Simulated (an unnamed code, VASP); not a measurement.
## WS2: VASP beside the unnamed code

```xyz
3
Lattice="1.5737 0.9086 6.1427 -1.5737 0.9086 6.1427 0.0000 -1.8172 6.1427" Properties=species:S:1:pos:R:3 pbc="T T T"
W     0.0000    0.0000    0.0000
S     0.0000    0.0000   13.8266
S     0.0000    0.0000   10.7068
```

Change from the starting cell: volume scaled by 0.99, PAW files.

Alike in both runs: task electric field gradients; functional PBE; k mesh 13 × 13 × 13; occupations fermi-dirac, width 0.08 eV; no spin polarisation.

```csv
,VASP,unnamed code
version,VASP 6.6.1,unnamed code
potentials or method,"VASP PAW PBE potentials, release 64 (W_sv, S)","PAW with the unnamed code's default frozen-core files, scalar-relativistic"
plane-wave cutoff (eV),520,420
valence electrons in the cell,26,26
```

|  | VASP | unnamed code | unnamed code less VASP |
| --- | --- | --- | --- |
| pressure (GPa) | 6.4 | 6.4 | +0.04 |
| traceless stress, the component that is largest in VASP (GPa) | 0.45 | 0.45 | +0.004 |
| rms of the force components (eV/Å) | 0.314 | 0.313 | -0.0008 |
| size of Vzz on the site where it differs most (V/Å²) | 155.5 | 175.3 | +19.81 |

Atom by atom the forces differ by 0.001 eV/Å (rms over components).

Neither program's run includes spin-orbit coupling.

Cost of the runs:

- unnamed code: 15 s of wall time on 1 thread of an Intel Xeon 6975P-C (Granite Rapids), started by `dft run input.yaml --threads 1 --pin off --max-ram 4096MiB --backend cpu --events-out ev --progress --plain --runs-dir out`.

Each time is that of a single run on a host shared with other jobs, which can slow it. A run may also have computed things that aren't shown. The unnamed code was a development build.
